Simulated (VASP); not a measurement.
# TaN (Fm-3m) in VASP: single point with PBE

Aim: the single point of TaN with PBE.

Everything below comes from runs of VASP 6.6.1. Logs are shortened: lines on timing, memory, paths and dates and some standing lists are left out, and cuts for length are marked.

### Step 1. The cell of the first run

Symmetry: Fm-3m, No. 225, cubic system. The conventional cell has a = 4.416 Å, b = 4.416 Å, c = 4.416 Å, α = 90.00°, β = 90.00°, γ = 90.00°. Within 2.9 Å of Ta (site symmetry m-3m) lie 6 N at 2.21 Å. Within 2.9 Å of N (site symmetry m-3m) lie 6 Ta at 2.21 Å.

### Step 2. Single point, PBE

File INCAR:

```
PREC = Accurate
ENCUT = 600
EDIFF = 1E-6
ISMEAR = 0
SIGMA = 0.1
LREAL = False
LASPH = True
NELM = 120
ALGO = Normal
ISIF = 2
LWAVE = False
LCHARG = True
GGA = PE
LELF = True
LVHAR = True
NBANDS = 15
GGA_COMPAT = False
```

File KPOINTS:

```
Automatic mesh
0
Gamma
  16 16 16
```

File POSCAR:

```
TaN
1.0
    0.0000000000      2.2081601001      2.2081601001
    2.2081601001      0.0000000000      2.2081601001
    2.2081601001      2.2081601001      0.0000000000
Ta N
1 1
Direct
    0.0000000000      0.0000000000      0.0000000000
    0.5000000000      0.5000000000      0.5000000000
```

Potentials or basis: VASP PAW PBE potentials, release 64 (Ta_pv, N).

On the command line:

```sh
$ cat potpaw_PBE.64/Ta_pv/POTCAR potpaw_PBE.64/N/POTCAR > POTCAR
$ mpirun -np 1 vasp_std > vasp.out
```

OUTCAR:

```text
PREC = Accurate
   ENCUT = 600
   EDIFF = 1E-6
   ISMEAR = 0
   LREAL = False
   LASPH = True
   NELM = 120
   ISIF = 2
   GGA = PE

 ion  position               nearest neighbor table
   1  0.000  0.000  0.000-   2 2.21   2 2.21   2 2.21   2 2.21   2 2.21   2 2.21
   2  0.500  0.500  0.500-   1 2.21   1 2.21   1 2.21   1 2.21   1 2.21   1 2.21

  LATTYP: Found a face centered cubic cell.
 ALAT       =     4.4163202002

  Lattice vectors:

 A1 = (   0.0000000000,   2.2081601001,   2.2081601001)
 A2 = (   2.2081601001,   0.0000000000,   2.2081601001)
 A3 = (   2.2081601001,   2.2081601001,   0.0000000000)

Analysis of symmetry for initial positions (statically):
=====================================================================
 Subroutine PRICEL returns:
 Original cell was already a primitive cell.

 Routine SETGRP: Setting up the symmetry group for a
 face centered cubic supercell.

 Subroutine GETGRP returns: Found 48 space group operations
 (whereof 48 operations were pure point group operations)
 out of a pool of 48 trial point group operations.

The static configuration has the point symmetry O_h .

Analysis of symmetry for dynamics (positions and initial velocities):
=====================================================================
 Subroutine PRICEL returns:
 Original cell was already a primitive cell.

 Routine SETGRP: Setting up the symmetry group for a
 face centered cubic supercell.

 Subroutine GETGRP returns: Found 48 space group operations
 (whereof 48 operations were pure point group operations)
 out of a pool of 48 trial point group operations.

The dynamic configuration has the point symmetry O_h .

 Subroutine INISYM returns: Found 48 space group operations
 (whereof 48 operations are pure point group operations),
 and found     1 'primitive' translations

----------------------------------------------------------------------------------------

                                     Primitive cell

  volume of cell :      21.5338

  direct lattice vectors                    reciprocal lattice vectors
     0.000000000  2.208160100  2.208160100    -0.226432857  0.226432857  0.226432857
     2.208160100  0.000000000  2.208160100     0.226432857 -0.226432857  0.226432857
     2.208160100  2.208160100  0.000000000     0.226432857  0.226432857 -0.226432857

  length of vectors
     3.122809961  3.122809961  3.122809961     0.392193213  0.392193213  0.392193213

  position of ions in fractional coordinates (direct lattice)
     0.000000000  0.000000000  0.000000000
     0.500000000  0.500000000  0.500000000

  ion indices of the primitive-cell ions
   primitive index   ion index
                 1           1
                 2           2

----------------------------------------------------------------------------------------

 KPOINTS: Automatic mesh

Automatic generation of k-mesh.
 Grid dimensions read from file:
 generate k-points for:   16   16   16

 Generating k-lattice:

  Cartesian coordinates                     Fractional coordinates (reciprocal lattice)
    -0.014152054  0.014152054  0.014152054     0.062500000  0.000000000  0.000000000
     0.014152054 -0.014152054  0.014152054     0.000000000  0.062500000  0.000000000
     0.014152054  0.014152054 -0.014152054     0.000000000  0.000000000  0.062500000

  Length of vectors
     0.024512076  0.024512076  0.024512076

  Shift w.r.t. Gamma in fractional coordinates (k-lattice)
     0.000000000  0.000000000  0.000000000

 Subroutine IBZKPT returns following result:
 ===========================================

 Found    145 irreducible k-points:

 Following reciprocal coordinates:
            Coordinates               Weight
  0.000000  0.000000  0.000000      1.000000
  0.062500  0.000000  0.000000      8.000000
  0.125000  0.000000  0.000000      8.000000
  0.187500  0.000000  0.000000      8.000000
  0.250000  0.000000  0.000000      8.000000
  0.312500  0.000000  0.000000      8.000000
[... 16 lines left out ...]
 -0.125000  0.062500  0.000000     24.000000
 -0.062500  0.062500  0.000000     12.000000
 [... further k-points ...]
   k-points           NKPTS =    145   k-points in BZ     NKDIM =    145   number of bands    NBANDS=     15
   number of dos      NEDOS =    301   number of ions     NIONS =      2
   total plane-waves  NPLWV =  21952
   dimension x,y,z NGX =    28 NGY =   28 NGZ =   28
   dimension x,y,z NGXF=    56 NGYF=   56 NGZF=   56
   ions per type =               1   1
   NGX,Y,Z   is equivalent  to a cutoff of  14.91, 14.91, 14.91 a.u.
   NGXF,Y,Z  is equivalent  to a cutoff of  29.81, 29.81, 29.81 a.u.
 SYSTEM =  unknown system
   PREC   = accura    normal or accurate (medium, high low for compatibility)
   ISTART =      0    job   : 0-new  1-cont  2-samecut
   ICHARG =      2    charge: 1-file 2-atom 10-const
   ISPIN  =      1    spin polarized calculation?
   LNONCOLLINEAR =      F non collinear calculations
   LSORBIT =      F    spin-orbit coupling
   LASPH  =      T    aspherical Exc in radial PAW
   ENCUT  =  600.0 eV  44.10 Ry    6.64 a.u.   6.24  6.24  6.24*2*pi/ulx,y,z
   NELM   =    120;   NELMIN=  2; NELMDL= -5     # of ELM steps
   EDIFF  = 0.1E-05   stopping-criterion for ELM
   LREAL  =      F    real-space projection
[... 7 lines left out ...]
   TEBEG  =    0.0;   TEEND  =   0.0 temperature during run
   PSTRESS=    0.0 pullay stress
   NELECT =      16.0000    total number of electrons
   NUPDOWN=      -1.0000    fix difference up-down
   EMIN   =  10.00;   EMAX   =-10.00  energy-range for DOS
   EFERMI =   0.00;   METHOD = LEGACY
   ISMEAR =     0;   SIGMA  =   0.10  broadening in eV -4-tet -1-fermi 0-gaus
   EFERMI_NEDOS =   21; number of points for ismear=-14 and -15
   IALGO  =     38    algorithm
   IMIX   =      4    mixing-type and parameters
     AMIX     =   0.40;   BMIX     =  1.00
     AMIX_MAG =   1.60;   BMIX_MAG =  1.00
  volume/ion in A,a.u.               =      10.77        72.66
  Fermi-wavevector in a.u.,A,eV,Ry     =   1.482772  2.802032 29.913928  2.198612
  Thomas-Fermi vector in A             =   2.596516
   LORBIT       =      0    0 simple, 1 ext, 2 COOP (PROOUT), +10 PAW based schemes
   GGA     = PE    functional components
   LHFCALC =     F    Hartree Fock is set to
   AEXX    =    0.0000 exact exchange contribution
   IVDW    =     0    specifies the selected vdW correction
   LEPSILON=     F    determine dielectric tensor
   LRPA    =     F    only Hartree local field effects (RPA)
 non-spin polarized calculation
 Gauss-broadening in eV      SIGMA  =   0.10
  energy-cutoff  :      600.00
  volume of cell :       21.53
 maximum number of plane-waves:       736
 NGX is ok and might be reduce to    28

 number of electron      15.9999999 magnetization

 Free energy of the ion-electron system (eV)
  ---------------------------------------------------
  ext. energy  EPLUGINS =         0.00000000
  ---------------------------------------------------
  free energy    TOTEN  =       -21.82856732 eV

  energy without entropy =      -21.82278560  energy(sigma->0) =      -21.82567646

 E-fermi :   9.3961     XC(G=0): -13.3678

 val. band max:        9.3871114718   @ k =  -0.2500   0.3750   0.1250
 cond. band min:       9.4011306201   @ k =  -0.3125   0.3125   0.1250
 fundamental gap:      0.0140191483
 Fermi energy:         9.3960625969

 k-point     1 :       0.0000    0.0000    0.0000
  band No.  band energies     occupation
      1     -26.3974      2.00000
      2     -26.3974      2.00000
      3     -26.3974      2.00000
      4      -9.3567      2.00000
      5       5.6127      2.00000
      6       5.6127      2.00000
      7       5.6127      2.00000
      8       7.3326      2.00000
      9       7.3326      2.00000
     10       7.3326      2.00000
     11       9.4650      0.32978
     12       9.4650      0.32977
     13      10.8143      0.00000
     14      18.8041      0.00000
     15      21.7401      0.00000

 k-point     2 :       0.0625    0.0000    0.0000
  band No.  band energies     occupation
      1     -26.4307      2.00000
      2     -26.4005      2.00000
      3     -26.4005      2.00000
      4      -9.2641      2.00000
      5       5.1061      2.00000
      6       5.2792      2.00000
      7       5.2792      2.00000
      8       7.4874      2.00000
      9       7.4874      2.00000
     10       7.5525      2.00000
     11       9.8495      0.00000
     12       9.8495      0.00000
     13      11.1086      0.00000
     14      19.0939      0.00000
     15      21.7400      0.00000

 k-point     3 :       0.1250    0.0000    0.0000
  band No.  band energies     occupation
      1     -26.5244      2.00000
      2     -26.4092      2.00000
      3     -26.4092      2.00000
      4      -8.9963      2.00000
      5       4.0767      2.00000
      6       4.5862      2.00000
      7       4.5862      2.00000
      8       7.8491      2.00000
      9       7.8491      2.00000
     10       7.8785      2.00000
     11      10.7862      0.00000
     12      10.7862      0.00000
     13      11.8557      0.00000
     14      19.8949      0.00000
     15      21.7397      0.00000

 k-point     4 :       0.1875    0.0000    0.0000
  band No.  band energies     occupation
      1     -26.6615      2.00000
      2     -26.4221      2.00000
      3     -26.4221      2.00000
      4      -8.5820      2.00000
      5       2.9268      2.00000
      6       3.8477      2.00000
      7       3.8477      2.00000
      8       8.2106      2.00000
      9       8.3660      2.00000
     10       8.3660      2.00000
     11      11.9760      0.00000
     12      11.9760      0.00000
     13      12.7906      0.00000
     14      20.9666      0.00000
     15      21.7394      0.00000
[... 307 lines left out ...]
 k-point    22 :      -0.1875    0.0625    0.0000
  band No.  band energies     occupation
      1     -26.7185      2.00000
      2     -26.4585      2.00000
      3     -26.4166      2.00000
      4      -8.3652      2.00000
      5       2.3822      2.00000
      6       3.3730      2.00000
      7       3.8368      2.00000
      8       8.2840      2.00000
      9       8.2875      2.00000
     10       9.2461      1.96610
     11      11.4602      0.00000
     12      13.1183      0.00000
     13      13.5044      0.00000
     14      21.4740      0.00000
     15      21.7408      0.00000

 k-point    23 :      -0.1250    0.0625    0.0000
  band No.  band energies     occupation
      1     -26.5789      2.00000
      2     -26.4388      2.00000
      3     -26.4052      2.00000
      4      -8.8040      2.00000
      5       3.4323      2.00000
      6       4.0438      2.00000
      7       4.5079      2.00000
      8       7.7957      2.00000
      9       8.0033      2.00000
     10       8.5899      2.00000
     11      10.4463      0.00000
     12      11.8645      0.00000
     13      12.5367      0.00000
     14      20.4571      0.00000
     15      21.7394      0.00000

 k-point    24 :      -0.0625    0.0625    0.0000
  band No.  band energies     occupation
      1     -26.4768      2.00000
      2     -26.4185      2.00000
      3     -26.3996      2.00000
      4      -9.1149      2.00000
      5       4.4153      2.00000
      6       4.7423      2.00000
      7       5.0790      2.00000
      8       7.5045      2.00000
      9       7.7148      2.00000
     10       8.0208      2.00000
     11       9.8652      0.00000
     12      10.7203      0.00000
     13      11.6357      0.00000
     14      19.5541      0.00000
     15      21.7398      0.00000

 [... further k-points ...]

------------------------ aborting loop because EDIFF is reached ----------------------------------------

  FORCE on cell =-STRESS in cart. coord.  units (eV):
  Direction    XX          YY          ZZ          XY          YZ          ZX
  --------------------------------------------------------------------------------------
  -------------------------------------------------------------------------------------
  Total        0.1189831      0.1189831      0.1189831      0.0000000      0.0000000      0.0000000
  in kB        8.8526720      8.8526720      8.8526720      0.0000000      0.0000000      0.0000000
  external PRESSURE =       8.8526720 kB  Pullay stress =       0.0000000 kB

 VOLUME and BASIS-vectors are now :
 -----------------------------------------------------------------------------
  energy-cutoff  :      600.00
  volume of cell :       21.53
      direct lattice vectors                 reciprocal lattice vectors
     0.000000000  2.208160100  2.208160100    -0.226432857  0.226432857  0.226432857
     2.208160100  0.000000000  2.208160100     0.226432857 -0.226432857  0.226432857
     2.208160100  2.208160100  0.000000000     0.226432857  0.226432857 -0.226432857

 POSITION                                       TOTAL-FORCE (eV/Angst)
 -----------------------------------------------------------------------------------
      0.00000      0.00000      0.00000         0.000000      0.000000      0.000000
      2.20816      2.20816      2.20816         0.000000     -0.000000     -0.000000
 -----------------------------------------------------------------------------------
    total drift:                                0.000000      0.000000      0.000000

  FREE ENERGIE OF THE ION-ELECTRON SYSTEM (eV)
  ---------------------------------------------------
  free  energy   TOTEN  =       -21.8285673206 eV

  energy  without entropy=      -21.8227856011  energy(sigma->0) =      -21.82567646
```

It took 88 s on 1 thread of Intel Xeon 8481C, shared host; peak memory 0.2 GiB.

Results:

* Free energy: -21.8286 eV
* Pressure: 0.9 GPa
* Band gap on the k mesh: zero (bands 8 and 9 overlap by 3.93 eV)

Caveat: spin-orbit coupling is left out, which moves the levels of the heavy elements.
